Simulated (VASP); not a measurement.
The system is Ga2AsP.

```
P Ga As
1.0
     3.93133    0.00000    0.00000
     0.00000    3.93133    0.00000
     0.00000    0.00000    5.55318
P Ga As
1 2 1
Direct
  0.00000 0.00000 0.00000
  0.00000 0.50000 0.75853
  0.50000 0.00000 0.24147
  0.50000 0.50000 0.50000
```

Base run:

* Program: VASP 6.6.1
* Functional: PBE
* Potentials or basis: VASP PAW PBE potentials, release 64 (P, Ga_d, As)
* Cutoff: 500 eV
* k mesh: 4 × 4 × 4, shifted
* Occupations: gaussian, width 0.01 eV
* Spin: no spin polarisation

Its results: band gap on the k mesh 2.25 eV (least direct gap 2.84 eV); pressure 2.6 GPa; largest force 0.075 eV/Å.

**Question.** The run is repeated on the same cell with these changes: k mesh from 4 × 4 × 4, shifted to 2 × 2 × 2, through Γ. What comes out?

**Answer.** Band gap on the k mesh 1.04 eV; pressure 5.0 GPa; largest force 0.052 eV/Å.

Caveats: some runs use coarse meshes; a shifted mesh leaves out Γ, where band edges can lie (at least some runs).

A k mesh can miss the band edges.

Cost: of two timed runs behind this (PBE single point; inputs of 4 atoms), the shorter needed 15 s of wall time and the longer 16 s, on one MPI rank of Intel Xeon Platinum 8259CL (Skylake/Cascade Lake). Launch command: `mpirun -np 1 vasp_std > vasp.out`. The hosts were shared with other jobs, which can slow a run.
